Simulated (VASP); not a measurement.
Wanted: the native input for a VASP 6.6.1 run.

| Item | Value |
| --- | --- |
| Task | single point |
| Functional | r2SCAN |
| Potentials or basis | VASP PAW PBE potentials, release 64 (Be, S) |
| Cutoff | 520 eV |
| k mesh | 10 × 10 × 10 |
| Occupations | gaussian, width 0.01 eV |
| Spin | no spin polarisation |
| Dipole correction | no |
| Further INCAR settings | ALGO = Normal; EDIFF = 1e-06; NBANDS = 11 |

The system is BeS.

```
Be S
1.0
    -0.06576    2.44157    2.44157
     2.44157   -0.06576    2.44157
     2.44157    2.44157   -0.06576
Be S
1 1
Direct
  0.99888 0.99888 0.99888
  0.25112 0.25112 0.25112
```

This cell differs from its parent crystal: epitaxial 111 strain +3.0%.

These files were run (other wordings do the same):

POSCAR

```
BeS
1.0
   -0.0657638974      2.4415715199      2.4415715199
    2.4415715199     -0.0657638974      2.4415715199
    2.4415715199      2.4415715199     -0.0657638974
Be S
1 1
Direct
   -0.0011243167     -0.0011243167     -0.0011243167
    0.2511243167      0.2511243167      0.2511243167
```

INCAR.step1

```
PREC = Accurate
ENCUT = 520
ISMEAR = 0
SIGMA = 0.01
LREAL = F
LASPH = T
NELM = 60
NBANDS = 11
GGA = PE
ALGO = Normal
EDIFF = 1E-4
LWAVE = T
LCHARG = F
```

INCAR.step2

```
PREC = Accurate
ENCUT = 520
EDIFF = 1E-6
ISMEAR = 0
SIGMA = 0.01
LREAL = F
LASPH = T
NELM = 60
ALGO = Normal
ISIF = 2
LWAVE = F
LCHARG = F
METAGGA = R2SCAN
LMIXTAU = T
NBANDS = 11
ISTART = 1
```

KPOINTS

```
regular mesh
0
Gamma
  10 10 10
```

Potentials or basis: VASP PAW PBE potentials, release 64 (Be, S).

Command:

```console
$ cat potpaw_PBE.64/Be/POTCAR potpaw_PBE.64/S/POTCAR > POTCAR
$ cp INCAR.step1 INCAR
$ mpirun -np 1 vasp_std > vasp.out
$ cp INCAR.step2 INCAR
$ mpirun -np 1 vasp_std > vasp.out
```

Results of the run:

```yaml
Pressure: -4.0 GPa
Largest_force: 0.005 eV/Å
Band_gap_on_the_k_mesh: 3.52 eV, indirect (least direct gap 5.75 eV)
```

Caveat: the cell differs from its parent crystal (epitaxial 111 strain +3.0%); the PAW data sets were made with another functional, which shifts forces and pressure a little.

Run time: 100 s on 1 thread of Intel Xeon 6975P-C, with other jobs on the host, peak memory 0.18 GiB.
